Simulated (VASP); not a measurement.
Here is a VASP 6.6.1 calculation.

The input INCAR:

```
SYSTEM = Te4MoW
ALGO = Normal
DIPOL = 0.5 0.5 0.500
EDIFF = 1E-7
EDIFFG = -0.006
ENCUT = 450
GGA = PS
GGA_COMPAT = .False.
IBRION = 2
IDIPOL = 3
ISIF = 2
ISMEAR = 0
IVDW = 13
LASPH = .True.
LCHARG = .False.
LDIPOL = .True.
LREAL = .False.
LWAVE = .False.
NELM = 120
NELMDL = -8
NELMIN = 4
NSW = 90
PREC = Accurate
SIGMA = 0.04
```

The input KPOINTS:

```
k-points
0
Gamma
  12 12 1
  0 0 0
```

Contents of POSCAR:

```
Te4MoW
1.0
    3.4639828055      0.0000000000      0.0000000000
   -1.7319914028      2.9998970869      0.0000000000
    0.0000000000      0.0000000000     25.4600000000
Te Mo W
4 1 1
Selective dynamics
Direct
    0.6666670000      0.3333330000      0.2945797329  F F T
    0.6666670000      0.3333330000      0.4367635507  T T T
    0.3333330000      0.6666670000      0.5624509034  F F T
    0.3333330000      0.6666670000      0.7054202671  T T T
    0.3333330000      0.6666670000      0.3656716418  T T T
    0.6666670000      0.3333330000      0.6339355852  T T T
```

Potentials or basis: VASP PAW PBE potentials, release 64 (Te, Mo_sv, W_sv).

Launch:

```bash
$ cat potpaw_PBE.64/Te/POTCAR potpaw_PBE.64/Mo_sv/POTCAR potpaw_PBE.64/W_sv/POTCAR > POTCAR
$ mpirun -np 1 vasp_std > vasp.out
```

Question: Predict the dispersion energy per atom.

Answer: -0.287 eV.

Question: What does it give for the band gap on the k mesh?

Answer: 0.90 eV, indirect (least direct gap 1.12 eV).

Question: Predict the energy gained by relaxing.

Answer: 0.3 meV/atom.

Step by step:
```csv
step,energy change (eV),largest force on free atoms (eV/Å),pressure (GPa)
1,0.0000,0.1047,0.00
2,-0.0004,0.0587,-0.08
3,-0.0004,0.0477,-0.08
4,-0.0006,0.0178,-0.13
5,-0.0006,0.0226,-0.13
6,-0.0006,0.0197,-0.13
7,-0.0008,0.0279,-0.12
8,-0.0010,0.0598,-0.09
9,-0.0009,0.1491,-0.04
10,-0.0010,0.0819,-0.08
11,-0.0010,0.0809,-0.08
12,-0.0010,0.0776,-0.07
13,-0.0011,0.0715,-0.07
14,-0.0013,0.0590,-0.06
15,-0.0015,0.0339,-0.04
16,-0.0016,0.0338,0.01
17,-0.0016,0.0304,-0.01
18,-0.0016,0.0229,-0.02
19,-0.0016,0.0060,-0.04
20,-0.0016,0.0010,-0.05
```

Caveat: the PAW data sets were made with another functional, which shifts forces and pressure a little; spin-orbit coupling is left out, which moves the levels of the heavy elements.

Timing: the PBEsol+D4 relaxation behind this (6 atoms in its input) took 13 min of wall time on one MPI rank of Intel Xeon Platinum 8559C (Emerald Rapids). The host was shared, so the time is rough.
